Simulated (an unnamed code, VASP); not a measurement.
**Two plane-wave programs on NiH2Cl**

```
CELL_PARAMETERS angstrom
-1.54105 2.69161 0.00023
0.00006 0.00030 4.56617
4.56544 2.65853 0.00058
ATOMIC_POSITIONS crystal
Ni 0.49943 0.00003 0.50006
Ni 0.00001 0.00002 0.00005
H 0.49922 0.00004 0.16449
H 0.99901 0.99985 0.66448
H 0.00120 0.99992 0.33523
H 0.50147 0.00010 0.83529
Cl 0.49978 0.50002 0.50020
Cl 0.99989 0.50001 0.00021
```

Change from the starting cell: cell x2, atoms moved at random (sigma 0.1 Å) and cell strained at random (1.5 %), then relaxed without symmetry.

Alike in both runs: functional PBE; k mesh 8 × 6 × 4; occupations gaussian, width 0.2 eV; no spin polarisation.

The unnamed code relaxed the structure, and its values are those at the end. VASP's run is a single point on that final structure, the one shown.

|  | VASP | unnamed code |
| --- | --- | --- |
| version | VASP 6.6.1 | unnamed code |
| potentials or method | VASP PAW PBE potentials, release 64 (Ni, H, Cl) | scalar-relativistic, plane waves, PAW |
| plane-wave cutoff (eV) | 520 | 420 |
| valence electrons in the cell | 38 | 54 |

VASP gave:

| Property | Result |
| --- | --- |
| gap on the k mesh at the Fermi level (eV) | none |
| pressure (GPa) | -0.1 |

Q: Estimate the unnamed code's values.

A: gap on the k mesh at the Fermi level (eV): none; pressure (GPa): 0.0.

A gap of «none» marks a metal or a gap that the smearing closes. VASP's potentials hold 38 valence electrons a cell and the unnamed code's 54, so a difference there can come from the potentials and not from the codes.

Time and hardware:

- unnamed code: 114 s of wall time on 1 thread of an Intel Xeon at 2.3 GHz, started by `dft run input.yaml --threads 1 --pin off --max-ram 2560MiB --backend cpu --events-out ev --progress --plain --runs-dir out`.

Each run was timed once on a shared host, so it is rough. The unnamed code's time covers its whole relaxation, of 5 steps. The unnamed code was a development build. These times show the scale of the cost.
